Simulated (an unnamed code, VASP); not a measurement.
# Two plane-wave programs on Si

```
Si
1.0
    -3.21849    3.21849    1.86055
     3.21849   -3.21849    1.86055
     3.21849    3.21849   -1.86055
Si
4
Direct
  0.15684 0.15684 0.35769
  0.79914 0.79914 0.64231
  0.20086 0.84316 0.00000
  0.84316 0.20086 0.00000
```

Change from the starting cell: mode 4 frozen in at -0.084 Å, equal normal strain along x, y and z -0.0250.

Alike in both runs: task single point; functional LDA; k mesh 10 × 10 × 10; occupations gaussian, width 0.03 eV; no spin polarisation.

```csv
,VASP,unnamed code
version,VASP 6.6.1,unnamed code
potentials or method,"VASP PAW LDA potentials, release 64 (Si), cutoff 520 eV","scalar-relativistic, plane waves, PAW"
valence electrons in the cell,16,16
```

```tsv
	VASP	unnamed code	unnamed code less VASP
gap on the k mesh at the Fermi level (eV)	none	none	-
pressure (GPa)	7.6	7.6	-0.06
traceless stress, the component that is largest in VASP (GPa)	0.61	0.62	+0.008
rms of the force components (eV/Å)	0.062	0.062	0.0000
```

LDA's correlation is that of Perdew and Zunger in VASP and of Perdew and Wang (1992) in the unnamed code. Atom by atom the forces differ by 0.002 eV/Å (rms over components). A gap of «none» marks a metal or a gap that the smearing closes.

Run times:

|  | VASP | unnamed code |
| --- | --- | --- |
| wall time | not given | 20 s |
| run on | 1 core | 1 thread |
| processor | Intel Xeon Platinum 8559C (Emerald Rapids) | Arm Neoverse N1 |
| launch command | `mpirun -np 1 vasp_std > vasp.out` | `dft run input.yaml --threads 1 --pin off --max-ram 2048MiB --backend cpu --events-out ev --progress --plain --runs-dir out` |

Each time is that of a single run on a host shared with other jobs, which can slow it. A time includes anything else that the run computed. The unnamed code was a development build. These times show the scale of the cost.
